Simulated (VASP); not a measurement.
Set up this calculation in VASP 6.6.1, as the native input.

```yaml
Task: relaxation of cell and atoms
Functional: PBE
Potentials_or_basis: VASP PAW PBE potentials, release 64 (Te, As)
Cutoff: 500 eV
k_mesh: 5 × 5 × 4
Occupations: gaussian, width 0.2 eV
Spin: no spin polarisation
Dipole_correction: no
Further_INCAR_settings: ALGO = Normal; EDIFF = 1e-07; IBRION = 2; EDIFFG = -0.08; NSW = 36; ISIF = 3
```

The structure of Te2As lies in POSCAR:

```
Te2As
1.0
    4.3258497600      0.0000000000      0.0000000000
   -2.1629248800      3.7462957900      0.0000000000
    0.0000000000      0.0000000000      5.8064064900
Te As
2 1
Direct
    0.3333333300      0.6666666700      0.2500000000
    0.6666666700      0.3333333300      0.7500000000
    0.0000000000      0.0000000000      0.0000000000
```

The cell was generated, and may not be a known phase.

One way to write it, as run:

INCAR

```
SYSTEM = Te2As
PREC = Accurate
ENCUT = 500
EDIFF = 1E-7
ISMEAR = 0
SIGMA = 0.2
LREAL = .FALSE.
LASPH = .TRUE.
NELM = 120
ALGO = Normal
ISIF = 3
LWAVE = .FALSE.
LCHARG = .FALSE.
GGA = PE
IBRION = 2
NSW = 36
EDIFFG = -0.08
GGA_COMPAT = .FALSE.
NELMIN = 4
```

KPOINTS

```
Automatic mesh
0
G
  5 5 4
  0 0 0
```

Potentials or basis: VASP PAW PBE potentials, release 64 (Te, As).

The run is started by

```console
$ cat potpaw_PBE.64/Te/POTCAR potpaw_PBE.64/As/POTCAR > POTCAR
$ mpirun -np 1 vasp_std > vasp.out
```

Results of the run:

```json
{
 "Relaxed volume": "28.43 Å³/atom",
 "Relaxed cell": "a = 4.397 Å, b = 4.397 Å, c = 5.094 Å, α = 90.00°, β = 90.00°, γ = 120.00°",
 "Space group after relaxing (to 0.1 Å)": "P-3m1 (No. 164)",
 "Energy gained by relaxing": "105.9 meV/atom",
 "Ionic steps": "8",
 "Pressure after relaxing": "0.0 GPa"
}
```

Caveat: the highest band is partly filled, so the run has too few bands.

It took 110 s on 1 thread of Intel Xeon 8481C, with other jobs on the host, peak memory 0.22 GiB.
